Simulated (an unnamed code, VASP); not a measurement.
Two plane-wave programs on Ge

```xyz
1
Lattice="1.3971 -2.6005 0.0000 1.3971 2.6005 0.0000 0.0000 0.0000 2.6982" Properties=species:S:1:pos:R:3 pbc="T T T"
Ge    1.3971    0.0000    0.0000
```

Alike in both runs: task single point; functional PBEsol-based global hybrid with a share of 0.25 of exact exchange; k mesh 6 × 6 × 5; occupations fermi-dirac, width 0.05 eV; no spin polarisation.

|  | VASP | unnamed code |
| --- | --- | --- |
| version | VASP 6.6.1 | unnamed code |
| potentials or method | VASP PAW PBE potentials, release 64 (Ge_d) | unnamed-code PAW |
| plane-wave cutoff (eV) | 520 | 420 |
| valence electrons in the cell | 14 | 14 |

|  | VASP | unnamed code | unnamed code less VASP |
| --- | --- | --- | --- |
| gap on the k mesh at the Fermi level (eV) | none | none | - |
| pressure (GPa) | -3.0 | -3.0 | +0.03 |
| traceless stress, the component that is largest in VASP (GPa) | -10.26 | -10.22 | +0.046 |

VASP's potentials were made for PBE, not for PBEsol-based global hybrid. A gap of «none» marks a metal or a gap that the smearing closes. With one functional, cell and mesh, what is left measures potentials, basis and numerics.

The k mesh is coarse, so the values compare programs but aren't converged.

Run times:

|  | VASP | unnamed code |
| --- | --- | --- |
| wall time | not given | 14 s |
| run on | 1 core | 2 threads |
| processor | Intel Xeon Platinum 8259CL (Skylake/Cascade Lake) | AMD EPYC 7R13 (Zen 3) |
| GPUs | none | 1 NVIDIA H100 GPU |
| launch command | `mpirun -np 1 vasp_std > vasp.out` | not recorded |

Each time is that of a single run on a shared host, so it is rough. A run may also have computed things that aren't shown. The unnamed code was a development build.
